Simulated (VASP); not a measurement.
# Te2Pt in VASP: a series of runs

The runs below take Te2Pt through single point, with PBE+D3(BJ).

Everything below comes from runs of VASP 6.6.1. Logs are shortened: lines on timing, memory, paths and dates and some standing lists are left out, and cuts for length are marked.

### Step 1. The cell of the first run

The cell holds a slab with vacuum, 6 atoms: a = 3.974 Å, b = 3.974 Å, c = 23.133 Å, α = 90.00°, β = 90.00°, γ = 120.00°.

### Step 2. Single point, PBE+D3(BJ)

The input, INCAR:

```
ALGO = Normal
DIPOL = 0.5 0.5 0.390
EDIFF = 1E-6
ENCUT = 400
GGA = PE
GGA_COMPAT = False
IDIPOL = 3
ISIF = 2
ISMEAR = 0
IVDW = 12
LASPH = True
LCHARG = False
LDIPOL = True
LREAL = False
LWAVE = False
NBANDS = 31
NELM = 120
NELMDL = -8
PREC = Accurate
SIGMA = 0.05
```

The input, KPOINTS:

```
k-points
0
Gamma
  9 9 1
```

The input, POSCAR:

```
Te2Pt
1.0
    3.9737190961      0.0000000000      0.0000000000
   -1.9868595481      3.4413416847      0.0000000000
    0.0000000000      0.0000000000     23.1325104384
Pt Te
2 4
Direct
    0.0000000000      0.0000000000      0.2554036504
   -0.3333333333      0.3333333333      0.5241274120
    0.3333333333      0.6666666667      0.3162758853
    0.6666666667      0.3333333333      0.1945314155
    0.0000000000      1.0000000000      0.5849996469
    0.3333333333      0.6666666667      0.4632551771
```

Potentials or basis: VASP PAW PBE potentials, release 64 (Pt, Te).

Launch:

```console
> cat potpaw_PBE.64/Pt/POTCAR potpaw_PBE.64/Te/POTCAR > POTCAR
> mpirun -np 1 vasp_std > vasp.out
```

OUTCAR:

```text
EDIFF = 1E-6
   ENCUT = 400
   GGA = PE
   ISIF = 2
   ISMEAR = 0
   IVDW = 12
   LASPH = True
   LREAL = False
   NELM = 120
   NELMDL = -8
   PREC = Accurate
 IVDW          = 12

 ion  position               nearest neighbor table
   1  0.000  0.000  0.255-   4 2.69   3 2.69   4 2.69   3 2.69   4 2.69   3 2.69
   2  0.667  0.333  0.524-   6 2.69   6 2.69   5 2.69   5 2.69   5 2.69   6 2.69
   3  0.333  0.667  0.316-   1 2.69   1 2.69   1 2.69   6 3.40   4 3.63   4 3.63   4 3.63
   4  0.667  0.333  0.195-   1 2.69   1 2.69   1 2.69   3 3.63   3 3.63   3 3.63
   5  0.000  0.000  0.585-   2 2.69   2 2.69   2 2.69   6 3.63   6 3.63   6 3.63
   6  0.333  0.667  0.463-   2 2.69   2 2.69   2 2.69   3 3.40   5 3.63   5 3.63   5 3.63

  LATTYP: Found a hexagonal cell.
 ALAT       =     3.9737190961
 C/A-ratio  =     5.8213753612

  Lattice vectors:

 A1 = (   3.9737190961,   0.0000000000,   0.0000000000)
 A2 = (  -1.9868595481,   3.4413416847,   0.0000000000)
 A3 = (   0.0000000000,   0.0000000000,  23.1325104384)

Analysis of symmetry for initial positions (statically):
=====================================================================
 Subroutine PRICEL returns:
 Original cell was already a primitive cell.

 Routine SETGRP: Setting up the symmetry group for a
 hexagonal supercell.

 Subroutine GETGRP returns: Found 12 space group operations
 (whereof  6 operations were pure point group operations)
 out of a pool of 24 trial point group operations.

The static configuration has the point symmetry C_3v.
 The point group associated with its full space group is D_3d.

Analysis of symmetry for dynamics (positions and initial velocities):
=====================================================================
 Subroutine PRICEL returns:
 Original cell was already a primitive cell.

 Routine SETGRP: Setting up the symmetry group for a
 hexagonal supercell.

 Subroutine GETGRP returns: Found 12 space group operations
 (whereof  6 operations were pure point group operations)
 out of a pool of 24 trial point group operations.

The dynamic configuration has the point symmetry C_3v.
 The point group associated with its full space group is D_3d.

 Subroutine INISYM returns: Found 12 space group operations
 (whereof  6 operations are pure point group operations),
 and found     1 'primitive' translations

----------------------------------------------------------------------------------------

                                     Primitive cell

  volume of cell :     316.3353

  direct lattice vectors                    reciprocal lattice vectors
     3.973719096  0.000000000  0.000000000     0.251653420  0.145292170  0.000000000
    -1.986859548  3.441341685  0.000000000     0.000000000  0.290584339  0.000000000
     0.000000000  0.000000000 23.132510438     0.000000000  0.000000000  0.043229203

  length of vectors
     3.973719096  3.973719096 23.132510438     0.290584339  0.290584339  0.043229203

  position of ions in fractional coordinates (direct lattice)
     0.000000000  0.000000000  0.255403650
     0.666666667  0.333333333  0.524127412
     0.333333333  0.666666667  0.316275885
     0.666666667  0.333333333  0.194531416
     0.000000000  0.000000000  0.584999647
     0.333333333  0.666666667  0.463255177

  ion indices of the primitive-cell ions
   primitive index   ion index
                 1           1
                 2           2
                 3           3
                 4           4
                 5           5
                 6           6

----------------------------------------------------------------------------------------

 KPOINTS: k-points

Automatic generation of k-mesh.
 Grid dimensions read from file:
 generate k-points for:    9    9    1

 Generating k-lattice:

  Cartesian coordinates                     Fractional coordinates (reciprocal lattice)
     0.027961491  0.016143574  0.000000000     0.111111111  0.000000000  0.000000000
     0.000000000  0.032287149  0.000000000     0.000000000  0.111111111  0.000000000
     0.000000000  0.000000000  0.043229203     0.000000000  0.000000000  1.000000000

  Length of vectors
     0.032287149  0.032287149  0.043229203

  Shift w.r.t. Gamma in fractional coordinates (k-lattice)
     0.000000000  0.000000000  0.000000000

 Subroutine IBZKPT returns following result:
 ===========================================

 Found     12 irreducible k-points:

 Following reciprocal coordinates:
            Coordinates               Weight
  0.000000  0.000000  0.000000      1.000000
  0.111111 -0.000000  0.000000      6.000000
  0.222222  0.000000  0.000000      6.000000
  0.333333 -0.000000  0.000000      6.000000
  0.444444  0.000000  0.000000      6.000000
  0.111111  0.111111  0.000000      6.000000
  0.222222  0.111111  0.000000     12.000000
  0.333333  0.111111  0.000000     12.000000
  0.444444  0.111111  0.000000      6.000000
  0.222222  0.222222  0.000000      6.000000
  0.333333  0.222222  0.000000     12.000000
  0.333333  0.333333  0.000000      2.000000
   k-points           NKPTS =     12   k-points in BZ     NKDIM =     12   number of bands    NBANDS=     31
   number of dos      NEDOS =    301   number of ions     NIONS =      6
   total plane-waves  NPLWV = 125440
   dimension x,y,z NGX =    28 NGY =   28 NGZ =  160
   dimension x,y,z NGXF=    56 NGYF=   56 NGZF=  320
   ions per type =               2   4
   NGX,Y,Z   is equivalent  to a cutoff of  11.71, 11.71, 11.50 a.u.
   NGXF,Y,Z  is equivalent  to a cutoff of  23.43, 23.43, 23.00 a.u.
 SYSTEM =  unknown system
   PREC   = accura    normal or accurate (medium, high low for compatibility)
   ISTART =      0    job   : 0-new  1-cont  2-samecut
   ICHARG =      2    charge: 1-file 2-atom 10-const
   ISPIN  =      1    spin polarized calculation?
   LNONCOLLINEAR =      F non collinear calculations
   LSORBIT =      F    spin-orbit coupling
   LASPH  =      T    aspherical Exc in radial PAW
   ENCUT  =  400.0 eV  29.40 Ry    5.42 a.u.   6.48  6.48 37.72*2*pi/ulx,y,z
   NELM   =    120;   NELMIN=  2; NELMDL= -8     # of ELM steps
   EDIFF  = 0.1E-05   stopping-criterion for ELM
   LREAL  =      F    real-space projection
   EDIFFG = 0.1E-04   stopping-criterion for IOM
   NSW    =      0    number of steps for IOM
   IBRION =     -1    ionic relax: 0-MD 1-quasi-New 2-CG
   NFREE  =      0    steps in history (QN), initial steepest desc. (CG)
   ISIF   =      2    stress and relaxation
   ISYM   =      2    0-nonsym 1-usesym 2-fastsym
   POTIM  = 0.5000    time-step for ionic-motion
   TEBEG  =    0.0;   TEEND  =   0.0 temperature during run
   PSTRESS=    0.0 pullay stress
   NELECT =      44.0000    total number of electrons
   NUPDOWN=      -1.0000    fix difference up-down
   EMIN   =  10.00;   EMAX   =-10.00  energy-range for DOS
   EFERMI =   0.00;   METHOD = LEGACY
   ISMEAR =     0;   SIGMA  =   0.05  broadening in eV -4-tet -1-fermi 0-gaus
   EFERMI_NEDOS =   21; number of points for ismear=-14 and -15
   IALGO  =     38    algorithm
   IMIX   =      4    mixing-type and parameters
     AMIX     =   0.40;   BMIX     =  1.00
     AMIX_MAG =   1.60;   BMIX_MAG =  1.00
  volume/ion in A,a.u.               =      52.72       355.79
  Fermi-wavevector in a.u.,A,eV,Ry     =   0.848223  1.602908  9.789140  0.719481
  Thomas-Fermi vector in A             =   1.963852
   LORBIT       =      0    0 simple, 1 ext, 2 COOP (PROOUT), +10 PAW based schemes
   GGA     = PE    functional components
   LHFCALC =     F    Hartree Fock is set to
   AEXX    =    0.0000 exact exchange contribution
   IVDW    =    12    specifies the selected vdW correction
   LEPSILON=     F    determine dielectric tensor
   LRPA    =     F    only Hartree local field effects (RPA)
 non-spin polarized calculation
 Gauss-broadening in eV      SIGMA  =   0.05
  energy-cutoff  :      400.00
  volume of cell :      316.34
 maximum number of plane-waves:      5795
 NGX is ok and might be reduce to    28
   NGX = 13   NGY = 13   NGZ = 75

 dipolmoment           0.000000      0.000000      0.000054 electrons x Angstroem

 number of electron      44.0000000 magnetization

 dipolmoment           0.000000      0.000000     -0.000003 electrons x Angstroem

 Free energy of the ion-electron system (eV)
  ---------------------------------------------------
  ext. energy  EPLUGINS =         0.00000000
  ---------------------------------------------------
  free energy    TOTEN  =       -26.80020844 eV

  energy without entropy =      -26.79248868  energy(sigma->0) =      -26.79634856

 E-fermi :   1.8315     XC(G=0):  -5.6382

 val. band max:        1.8271044396   @ k =   0.2222   0.2222   0.0000
 cond. band min:       1.8410668663   @ k =   0.2222   0.0000   0.0000
 fundamental gap:      0.0139624267
 Fermi energy:         1.8314620996

 k-point     1 :       0.0000    0.0000    0.0000
  band No.  band energies     occupation
      1     -11.7444      2.00000
      2     -11.5912      2.00000
      3      -9.8908      2.00000
      4      -9.5642      2.00000
      5      -4.3226      2.00000
      6      -3.7915      2.00000
[... 23 lines left out ...]
     30       6.0432      0.00000
     31       6.1225      0.00000

 k-point     2 :       0.1111   -0.0000    0.0000
  band No.  band energies     occupation
      1     -11.6121      2.00000
      2     -11.4550      2.00000
      3      -9.8722      2.00000
      4      -9.5597      2.00000
      5      -4.2375      2.00000
      6      -3.8299      2.00000
[... 23 lines left out ...]
     30       6.3278      0.00000
     31       6.5966      0.00000

 k-point     3 :       0.2222    0.0000    0.0000
  band No.  band energies     occupation
      1     -11.2397      2.00000
      2     -11.0697      2.00000
      3      -9.8306      2.00000
      4      -9.5557      2.00000
      5      -4.1436      2.00000
      6      -3.8394      2.00000
[... 295 lines left out ...]
     30       7.5341      0.00000
     31       7.8272      0.00000

 k-point    12 :       0.3333    0.3333    0.0000
  band No.  band energies     occupation
      1     -10.0313      2.00000
      2      -9.6962      2.00000
      3      -9.6962      2.00000
      4      -9.6202      2.00000
      5      -4.3744      2.00000
      6      -4.3744      2.00000
[... 23 lines left out ...]
     30       7.7359      0.00000
     31       7.7359      0.00000

------------------------ aborting loop because EDIFF is reached ----------------------------------------

 vacuum level on the upper side and lower side of the slab       (xc-potential included)        -0.143        -0.141

 Edisp (eV)   -2.45326

 E8    (eV) :    -1.1584

  FORCE on cell =-STRESS in cart. coord.  units (eV):
  Direction    XX          YY          ZZ          XY          YZ          ZX
  --------------------------------------------------------------------------------------
  -------------------------------------------------------------------------------------
  Total       0.38415     0.38415     0.14017    -0.00000     0.00000     0.00000
  in kB       1.94564     1.94564     0.70996    -0.00000     0.00000     0.00000
  external pressure =        1.53 kB  Pullay stress =        0.00 kB

 VOLUME and BASIS-vectors are now :
 -----------------------------------------------------------------------------
  energy-cutoff  :      400.00
  volume of cell :      316.34
      direct lattice vectors                 reciprocal lattice vectors
     3.973719096  0.000000000  0.000000000     0.251653420  0.145292170  0.000000000
    -1.986859548  3.441341685  0.000000000     0.000000000  0.290584339  0.000000000
     0.000000000  0.000000000 23.132510438     0.000000000  0.000000000  0.043229203

 POSITION                                       TOTAL-FORCE (eV/Angst)
 -----------------------------------------------------------------------------------
      0.00000      0.00000      5.90813         0.000000      0.000000      0.069340
      1.98686      1.14711     12.12438        -0.000000     -0.000000     -0.069340
     -0.00000      2.29423      7.31626        -0.000000      0.000000     -0.212648
      1.98686      1.14711      4.50000        -0.000000      0.000000      0.009078
      0.00000      0.00000     13.53251         0.000000      0.000000     -0.009078
     -0.00000      2.29423     10.71626         0.000000     -0.000000      0.212648
 -----------------------------------------------------------------------------------
    total drift:                                0.000000     -0.000000     -0.000017

  FREE ENERGIE OF THE ION-ELECTRON SYSTEM (eV)
  ---------------------------------------------------
  free  energy   TOTEN  =       -29.2534685792 eV

  energy  without entropy=      -29.2457488184  energy(sigma->0) =      -29.24960870

 vacuum level on the upper side and lower side of the slab         5.909         5.911
```

It took 4.2 min on 1 thread of Intel Xeon 8481C, shared host; peak memory 0.38 GiB.

Results:

* Free energy: -29.2535 eV
* Largest force: 0.213 eV/Å
* Band gap on the k mesh: zero (bands 22 and 23 overlap by 0.02 eV)
* Dispersion energy per atom: -0.409 eV

Forces on the atoms (eV/Å):
```
Pt   0.000  0.000  0.069
Pt   0.000  0.000 -0.069
Te   0.000  0.000 -0.213
Te   0.000  0.000  0.009
Te   0.000  0.000 -0.009
Te   0.000  0.000  0.213
```

Caveat: spin-orbit coupling is left out, which moves the levels of the heavy elements.

### Step 3. Single point, PBE+D3(BJ)

The input, INCAR:

```
SYSTEM = Te2Pt
PREC     = Accurate       ! precision mode
ENCUT    = 400            ! plane-wave cutoff, eV
EDIFF    = 1E-6           ! SCF threshold, eV
ISMEAR   = 0              ! smearing method
SIGMA    = 0.05           ! smearing width, eV
LREAL    = .FALSE.        ! projectors in reciprocal space
LASPH    = .TRUE.         ! aspherical terms in the spheres
NELM     = 120            ! most SCF steps
ALGO     = Normal         ! electronic algorithm
ISIF     = 2              ! what is computed and relaxed
LWAVE    = .FALSE.        ! write WAVECAR
LCHARG   = .FALSE.        ! write CHGCAR
LDIPOL   = .TRUE.       
IDIPOL   = 3            
DIPOL    = 0.5 0.5 0.410
GGA      = PE             ! functional
IVDW     = 12             ! dispersion correction
NBANDS   = 31             ! bands
GGA_COMPAT= .FALSE.      
NELMDL   = -8
```

The input, KPOINTS:

```
Automatic mesh
0
G
  9 9 1
  0 0 0
```

The input, POSCAR:

```
Te2Pt
1.0
    3.9737190961      0.0000000000      0.0000000000
   -1.9868595481      3.4413416847      0.0000000000
    0.0000000000      0.0000000000     23.1325104384
Pt Te
2 4
Direct
    0.0000000000      0.0000000000      0.2554036504
   -0.3333333333      0.3333333333      0.5643305712
    0.3333333333      0.6666666667      0.3162758853
    0.6666666667      0.3333333333      0.1945314155
    0.0000000000      1.0000000000      0.6252028061
    0.3333333333      0.6666666667      0.5034583363
```

Potentials or basis: VASP PAW PBE potentials, release 64 (Pt, Te).

Launch:

```console
> cat potpaw_PBE.64/Pt/POTCAR potpaw_PBE.64/Te/POTCAR > POTCAR
> mpirun -np 1 vasp_std > vasp.out
```

It took 3.4 min on 1 thread of Intel Xeon 8481C, shared host; peak memory 0.38 GiB.

The run converged. Its results:

```
Free energy                : -29.2485 eV
Largest force              : 0.052 eV/Å
Band gap on the k mesh     : 0.56 eV (least direct gap 0.83 eV)
Dispersion energy per atom : -0.382 eV
```

Forces in eV/Å, atoms in the order of the input:
```
Pt   0.000  0.000  0.029
Pt   0.000  0.000 -0.029
Te   0.000  0.000  0.052
Te   0.000  0.000  0.026
Te   0.000  0.000 -0.026
Te   0.000  0.000 -0.052
```

Levels at points of the mesh, in eV from the valence-band top:
| k point | band 19 | band 20 | band 21 | band 22 | band 23 | band 24 | band 25 | band 26 |
| --- | --- | --- | --- | --- | --- | --- | --- | --- |
| (0.00, 0.00, 0.00) | -0.03 | -0.03 | 0.00 | 0.00 | 2.30 | 2.30 | 2.36 | 2.36 |

Caveat: spin-orbit coupling is left out, which moves the levels of the heavy elements.
